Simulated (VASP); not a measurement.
# Be3Zn7O10 (an interface model) in VASP: further runs, part 2 of 2

VASP 6.6.1. The steps go on from the part before.

## 3. Single point, PBEsol

This run uses another cell than the first one, of 10.89 Å³/atom.

Contents of INCAR:

```
SYSTEM = Be3Zn7O10
PREC = Accurate ; ENCUT = 520
EDIFF = 1E-6 ; ISMEAR = -1
SIGMA = 0.05 ; LREAL = .False.
LASPH = .True. ; NELM = 120
ALGO = Normal ; ISIF = 2
LWAVE = .False. ; LCHARG = .True.
GGA = PS ; LELF = .True.
LVHAR = .True. ; NBANDS = 91
GGA_COMPAT = .False.
```

Contents of KPOINTS:

```
regular mesh
0
Gamma
  6 6 1
  0 0 0
```

Contents of POSCAR:

```
Be3Zn7O10
1.0
    3.2299238636      0.0000000000      0.0000000000
   -1.6149619318      2.7971961181      0.0000000000
    0.0000000000      0.0000000000     24.0977593041
Zn Be O
7 3 10
Direct
    0.6666670000      0.3333330000      0.1143910000
    0.6666670000      0.3333330000      0.3305240000
    0.6666670000      0.3333330000      0.5465300000
    0.6666670000      0.3333330000      0.7626280000
    0.3333330000      0.6666670000      0.2225150000
    0.3333330000      0.6666670000      0.4385310000
    0.3333330000      0.6666670000      0.6545000000
    0.6666670000      0.3333330000      0.9418360000
    0.3333330000      0.6666670000      0.8621350000
    0.3333330000      0.6666670000      0.0227480000
    0.3333330000      0.6666670000      0.0892570000
    0.3333330000      0.6666670000      0.3048650000
    0.3333330000      0.6666670000      0.5208810000
    0.3333330000      0.6666670000      0.7368790000
    0.3333330000      0.6666670000      0.9269700000
    0.6666670000      0.3333330000      0.1967940000
    0.6666670000      0.3333330000      0.4128700000
    0.6666670000      0.3333330000      0.6288920000
    0.6666670000      0.3333330000      0.8451580000
    0.6666670000      0.3333330000      0.0070430000
```

Potentials or basis: VASP PAW PBE potentials, release 64 (Zn, Be, O).

Started as:

```bash
cat potpaw_PBE.64/Zn/POTCAR potpaw_PBE.64/Be/POTCAR potpaw_PBE.64/O/POTCAR > POTCAR
mpirun -np 1 vasp_std > vasp.out
```

OUTCAR:

```text
SYSTEM = Be3Zn7O10
   PREC = Accurate
   ENCUT = 520
   EDIFF = 1E-6
   ISMEAR = -1
   LREAL = .False.
   LASPH = .True.
   NELM = 120
   ISIF = 2
   GGA = PS

 ion  position               nearest neighbor table
   1  0.667  0.333  0.114-  11 1.96  11 1.96  11 1.96  16 1.99
   2  0.667  0.333  0.331-  12 1.96  12 1.96  12 1.96  17 1.98
   3  0.667  0.333  0.547-  13 1.96  13 1.96  13 1.96  18 1.98
   4  0.667  0.333  0.763-  14 1.97  14 1.97  14 1.97  19 1.99
   5  0.333  0.667  0.223-  16 1.97  16 1.97  16 1.97  12 1.98
   6  0.333  0.667  0.439-  17 1.96  17 1.96  17 1.96  13 1.98
[... 12 lines left out ...]
  19  0.667  0.333  0.845-   9 1.91   9 1.91   9 1.91   4 1.99
  20  0.667  0.333  0.007-   8 1.57  10 1.90  10 1.90  10 1.90

  LATTYP: Found a hexagonal cell.
 ALAT       =     3.2299238636
 C/A-ratio  =     7.4607824586

  Lattice vectors:

 A1 = (   3.2299238636,   0.0000000000,   0.0000000000)
 A2 = (  -1.6149619318,   2.7971961181,   0.0000000000)
 A3 = (   0.0000000000,   0.0000000000,  24.0977593041)

Analysis of symmetry for initial positions (statically):
=====================================================================
 Subroutine PRICEL returns:
 Original cell was already a primitive cell.

 Routine SETGRP: Setting up the symmetry group for a
 hexagonal supercell.

 Subroutine GETGRP returns: Found  6 space group operations
 (whereof  6 operations were pure point group operations)
 out of a pool of 24 trial point group operations.

The static configuration has the point symmetry C_3v.

Analysis of symmetry for dynamics (positions and initial velocities):
=====================================================================
 Subroutine PRICEL returns:
 Original cell was already a primitive cell.

 Routine SETGRP: Setting up the symmetry group for a
 hexagonal supercell.

 Subroutine GETGRP returns: Found  6 space group operations
 (whereof  6 operations were pure point group operations)
 out of a pool of 24 trial point group operations.

The dynamic configuration has the point symmetry C_3v.

 Subroutine INISYM returns: Found  6 space group operations
 (whereof  6 operations are pure point group operations),
 and found     1 'primitive' translations

----------------------------------------------------------------------------------------

                                     Primitive cell

  volume of cell :     217.7168

  direct lattice vectors                    reciprocal lattice vectors
     3.229923864  0.000000000  0.000000000     0.309604821  0.178750427  0.000000000
    -1.614961932  2.797196118  0.000000000     0.000000000  0.357500854  0.000000000
     0.000000000  0.000000000 24.097759304     0.000000000  0.000000000  0.041497634

  length of vectors
     3.229923864  3.229923864 24.097759304     0.357500854  0.357500854  0.041497634

  position of ions in fractional coordinates (direct lattice)
     0.666667000  0.333333000  0.114391000
     0.666667000  0.333333000  0.330524000
     0.666667000  0.333333000  0.546530000
     0.666667000  0.333333000  0.762628000
     0.333333000  0.666667000  0.222515000
     0.333333000  0.666667000  0.438531000
[... 12 lines left out ...]
     0.666667000  0.333333000  0.845158000
[... 53 lines left out ...]
  0.000000  0.000000  0.000000      1.000000
  0.166667  0.000000  0.000000      6.000000
  0.333333  0.000000  0.000000      6.000000
  0.500000  0.000000  0.000000      3.000000
  0.166667  0.166667  0.000000      6.000000
  0.333333  0.166667  0.000000     12.000000
  0.333333  0.333333  0.000000      2.000000
   k-points           NKPTS =      7   k-points in BZ     NKDIM =      7   number of bands    NBANDS=     91
   number of dos      NEDOS =    301   number of ions     NIONS =     20
   total plane-waves  NPLWV = 103680
   dimension x,y,z NGX =    24 NGY =   24 NGZ =  180
   dimension x,y,z NGXF=    48 NGYF=   48 NGZF=  360
   ions per type =               7   3  10
   NGX,Y,Z   is equivalent  to a cutoff of  12.35, 12.35, 12.42 a.u.
   NGXF,Y,Z  is equivalent  to a cutoff of  24.71, 24.71, 24.84 a.u.
 SYSTEM =  Be3Zn7O10
   PREC   = accura    normal or accurate (medium, high low for compatibility)
   ISTART =      0    job   : 0-new  1-cont  2-samecut
   ICHARG =      2    charge: 1-file 2-atom 10-const
   ISPIN  =      1    spin polarized calculation?
   LNONCOLLINEAR =      F non collinear calculations
   LSORBIT =      F    spin-orbit coupling
   LASPH  =      T    aspherical Exc in radial PAW
   ENCUT  =  520.0 eV  38.22 Ry    6.18 a.u.   6.01  6.01 44.81*2*pi/ulx,y,z
   NELM   =    120;   NELMIN=  2; NELMDL= -5     # of ELM steps
   EDIFF  = 0.1E-05   stopping-criterion for ELM
   LREAL  =      F    real-space projection
   EDIFFG = 0.1E-04   stopping-criterion for IOM
   NSW    =      0    number of steps for IOM
   IBRION =     -1    ionic relax: 0-MD 1-quasi-New 2-CG
   NFREE  =      0    steps in history (QN), initial steepest desc. (CG)
   ISIF   =      2    stress and relaxation
   ISYM   =      2    0-nonsym 1-usesym 2-fastsym
   POTIM  = 0.5000    time-step for ionic-motion
   TEBEG  =    0.0;   TEEND  =   0.0 temperature during run
   PSTRESS=    0.0 pullay stress
   NELECT =     150.0000    total number of electrons
   NUPDOWN=      -1.0000    fix difference up-down
   EMIN   =  10.00;   EMAX   =-10.00  energy-range for DOS
   EFERMI =   0.00;   METHOD = LEGACY
   ISMEAR =    -1;   SIGMA  =   0.05  broadening in eV -4-tet -1-fermi 0-gaus
   EFERMI_NEDOS =   21; number of points for ismear=-14 and -15
   IALGO  =     38    algorithm
   IMIX   =      4    mixing-type and parameters
     AMIX     =   0.40;   BMIX     =  1.00
     AMIX_MAG =   1.60;   BMIX_MAG =  1.00
  volume/ion in A,a.u.               =      10.89        73.46
  Fermi-wavevector in a.u.,A,eV,Ry     =   1.445910  2.732374 28.445103  2.090656
  Thomas-Fermi vector in A             =   2.564039
   LORBIT       =      0    0 simple, 1 ext, 2 COOP (PROOUT), +10 PAW based schemes
   GGA     = PS    functional components
   LHFCALC =     F    Hartree Fock is set to
   AEXX    =    0.0000 exact exchange contribution
   IVDW    =     0    specifies the selected vdW correction
   LEPSILON=     F    determine dielectric tensor
   LRPA    =     F    only Hartree local field effects (RPA)
 non-spin polarized calculation
  energy-cutoff  :      520.00
  volume of cell :      217.72
 maximum number of plane-waves:      5958
   NGX = 13   NGY = 13   NGZ = 89

 number of electron     150.0000152 magnetization

 Free energy of the ion-electron system (eV)
  ---------------------------------------------------
  ext. energy  EPLUGINS =         0.00000000
  ---------------------------------------------------
  free energy    TOTEN  =      -109.25926818 eV

  energy without entropy =     -109.25925833  energy(sigma->0) =     -109.25926326

 E-fermi :   2.1052     XC(G=0): -11.0273

 val. band max:        1.6336233779   @ k =   0.0000   0.0000   0.0000
 cond. band min:       2.5380663991   @ k =   0.0000   0.0000   0.0000
 fundamental gap:      0.9044430211
 Fermi energy:         2.1051922632

 k-point     1 :       0.0000    0.0000    0.0000
  band No.  band energies     occupation
      1     -16.8639      2.00000
      2     -16.6477      2.00000
      3     -16.5125      2.00000
      4     -16.3972      2.00000
      5     -16.3186      2.00000
      6     -16.1190      2.00000
[... 619 lines left out ...]
     86       9.4903      0.00000
     87       9.5096      0.00000
 [bands above 87 left out]

------------------------ aborting loop because EDIFF is reached ----------------------------------------

  FORCE on cell =-STRESS in cart. coord.  units (eV):
  Direction    XX          YY          ZZ          XY          YZ          ZX
  --------------------------------------------------------------------------------------
  -------------------------------------------------------------------------------------
  Total      -11.6316337    -11.6316337      1.2422939     -0.0000000     -0.0000000      0.0000000
  in kB      -85.5971753    -85.5971753      9.1420388     -0.0000000     -0.0000000      0.0000000
  external PRESSURE =     -54.0174373 kB  Pullay stress =       0.0000000 kB

 VOLUME and BASIS-vectors are now :
 -----------------------------------------------------------------------------
  energy-cutoff  :      520.00
  volume of cell :      217.72
      direct lattice vectors                 reciprocal lattice vectors
     3.229923864  0.000000000  0.000000000     0.309604821  0.178750427  0.000000000
    -1.614961932  2.797196118  0.000000000     0.000000000  0.357500854  0.000000000
     0.000000000  0.000000000 24.097759304     0.000000000  0.000000000  0.041497634

 POSITION                                       TOTAL-FORCE (eV/Angst)
 -----------------------------------------------------------------------------------
      1.61496      0.93240      2.75657        -0.000000      0.000000      0.011255
      1.61496      0.93240      7.96489        -0.000000      0.000000      0.000496
      1.61496      0.93240     13.17015        -0.000000      0.000000      0.001422
      1.61496      0.93240     18.37763         0.000000      0.000000      0.002159
     -0.00000      1.86480      5.36211         0.000000     -0.000000      0.000632
     -0.00000      1.86480     10.56761         0.000000     -0.000000      0.000760
[... 12 lines left out ...]
      1.61496      0.93240     20.36641         0.000000     -0.000000      0.051049
      1.61496      0.93240      0.16972         0.000000      0.000000      0.040909
 -----------------------------------------------------------------------------------
    total drift:                               -0.000581      0.000340      0.001936

  FREE ENERGIE OF THE ION-ELECTRON SYSTEM (eV)
  ---------------------------------------------------
  free  energy   TOTEN  =      -109.2592681836 eV

  energy  without entropy=     -109.2592583327  energy(sigma->0) =     -109.25926326
```

Run time: 3.2 min. Hardware: 1 thread of Intel Xeon (Emerald Rapids), shared host; peak memory 0.36 GiB.

Results:

```
Free energy            : -109.2593 eV
Pressure               : -5.4 GPa
Largest force          : 0.058 eV/Å
Band gap on the k mesh : 0.90 eV
```

Forces in eV/Å, atoms in the order of the input:
```
Zn   0.000  0.000  0.011
Zn   0.000  0.000  0.000
Zn   0.000  0.000  0.001
Zn   0.000  0.000  0.002
Zn   0.000  0.000  0.001
Zn   0.000  0.000  0.001
Zn   0.000  0.000  0.001
Be   0.000  0.000 -0.049
Be   0.000  0.000 -0.058
Be   0.000  0.000 -0.044
O    0.000  0.000 -0.006
O    0.000  0.000 -0.001
O    0.000  0.000 -0.001
O    0.000  0.000  0.000
O    0.000  0.000  0.051
O    0.000  0.000 -0.001
O    0.000  0.000 -0.001
O    0.000  0.000  0.000
O    0.000  0.000  0.051
O    0.000  0.000  0.041
```

Stress tensor (GPa, compression positive):
```
-8.56  0.00  0.00
 0.00 -8.56  0.00
 0.00  0.00  0.91
```

Levels at points of the mesh, in eV from the valence-band top:
```
           k point  band 71  band 72  band 73  band 74  band 75  band 76  band 77  band 78  band 79  band 80
(0.00, 0.00, 0.00)    -0.31    -0.17    -0.17     0.00     0.00     0.90     1.63     2.31     3.18     3.70
(0.50, 0.00, 0.00)    -1.27    -1.26    -1.12    -1.01    -0.90     5.13     5.32     5.51     5.65     5.94
```

Caveat: the PAW data sets were made with another functional, which shifts forces and pressure a little.
